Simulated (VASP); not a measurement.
A run of VASP 6.6.1 is set up as follows.

The input INCAR:

```
SYSTEM = Li3MoN2
ALGO     = Normal         ! electronic algorithm
EDIFF    = 1E-6           ! SCF threshold, eV
ENCUT    = 750            ! plane-wave cutoff, eV
GGA      = PE             ! functional
GGA_COMPAT= .False.      
ISIF     = 2              ! what is computed and relaxed
ISMEAR   = 0              ! smearing method
ISPIN    = 2              ! spin polarisation
LASPH    = .True.         ! aspherical terms in the spheres
LCHARG   = .True.         ! write CHGCAR
LELF     = .True.         ! ELF
LMAXMIX  = 4              ! l up to which the mixer works
LORBIT   = 11             ! projections on sites
LREAL    = .False.        ! projectors in reciprocal space
LVHAR    = .True.       
LWAVE    = .False.        ! write WAVECAR
MAGMOM   = 0 0 0 1 0 0    ! initial moments
NBANDS   = 30             ! bands
NELM     = 200            ! most SCF steps
PREC     = Accurate       ! precision mode
SIGMA    = 0.15           ! smearing width, eV
```

The input KPOINTS:

```
k-points
0
Gamma
  3 3 3
  0 0 0
```

The input POSCAR:

```
Li3MoN2
1.0
    5.5572313984      0.0000000034      0.0000000000
   -2.7786157021      4.8127035640      0.0000000000
    0.0000000000      0.0000000000      2.2573934324
Li Mo N
3 1 2
Direct
    0.5000005664      0.0000000000      0.5000000000
    0.0000000000      0.5000005664      0.5000000000
    0.4999994336      0.4999994336      0.5000000000
    0.0000000000      0.0000000000      0.5000000000
    0.3333333333      0.6666666667      0.0000000000
    0.6666666667      0.3333333333      0.0000000000
```

Potentials or basis: VASP PAW PBE potentials, release 64 (Li_sv, Mo_sv, N).

Command:

```sh
$ cat potpaw_PBE.64/Li_sv/POTCAR potpaw_PBE.64/Mo_sv/POTCAR potpaw_PBE.64/N/POTCAR > POTCAR
$ mpirun -np 1 vasp_std > vasp.out
```

(1) Predict the net moment.

(2) Predict the pressure.

Answers

(1) 0.00 μB per cell.

(2) 0.6 GPa.

Caveat: the k points lie up to 0.93 Å⁻¹ apart, too coarse for converged energies, forces and pressures.

Timing: the PBE single point behind this (6 atoms in its input) needed 78 s of wall time on one MPI rank of Intel Xeon (Emerald Rapids). The host was shared with other jobs.
